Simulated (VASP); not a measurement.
Input of a VASP 6.6.1 run:

INCAR

```
SYSTEM = Te
PREC = Accurate
ENCUT = 520
EDIFF = 1E-6
ISMEAR = -1
SIGMA = 0.19
LREAL = .FALSE.
LASPH = .TRUE.
NELM = 100
ALGO = Normal
ISIF = 2
LWAVE = .FALSE.
LCHARG = .FALSE.
GGA = PS
NBANDS = 48
```

KPOINTS

```
regular mesh
0
G
  3 3 2
  0 0 0
```

File POSCAR:

```
Te
1.0
    8.9425154540      0.0000000000      0.0000000000
   -4.4712577270      7.7444455569      0.0000000000
    0.0000000000      0.0000000000      5.9487470213
Te
12
Direct
    0.1389950585      0.0040564557      0.3400033642
   -0.0006442812      0.1248249462      0.6696872443
    0.3713814058      0.3675410950      0.0014981306
    0.1292756072      0.5004793399      0.3467402451
    0.0185975219      0.6421630785      0.6653100200
    0.3527479678      0.8684737920     -0.0166162722
    0.6360357757      0.0045176895      0.3361857535
    0.5074099318      0.1388911565      0.6657960047
    0.8703239536      0.3684541365     -0.0052510218
    0.6337003690      0.5037800281      0.3339494843
    0.4957514927      0.6266978009      0.6537040466
    0.8544315495      0.8569614121     -0.0031626828
```

Potentials or basis: VASP PAW PBE potentials, release 64 (Te).

Run with:

```bash
$ cat potpaw_PBE.64/Te/POTCAR > POTCAR
$ mpirun -np 1 vasp_std > vasp.out
```

**Question.** Estimate the largest force.

**Answer.** 0.918 eV/Å.

**Question.** Predict the pressure.

**Answer.** -0.8 GPa.

**Question.** What does it give for the band gap on the k mesh?

**Answer.** 0.12 eV.

Forces in eV/Å, atoms in the order of the input:
```
Te  -0.005 -0.169 -0.264
Te  -0.117  0.205  0.087
Te  -0.263 -0.243 -0.162
Te   0.614 -0.174 -0.660
Te  -0.712  0.176  0.364
Te   0.416 -0.036  0.489
Te  -0.058 -0.123 -0.338
Te  -0.186  0.109 -0.113
Te  -0.129 -0.107  0.165
Te   0.474 -0.074 -0.155
Te  -0.222  0.360  0.421
Te   0.187  0.076  0.167
```

Caveat: the k points lie up to 0.53 Å⁻¹ apart; the atoms stand as in a frame of molecular dynamics; the PAW data sets were made with another functional, which shifts forces and pressure a little; spin-orbit coupling is left out, which moves the levels of the heavy elements. A k mesh can miss the band edges.

Timing: the PBEsol single point behind this (12 atoms in its input) took 5 min of wall time on one MPI rank of Intel Xeon 6975P-C (Granite Rapids). The host was shared, so the time is rough.
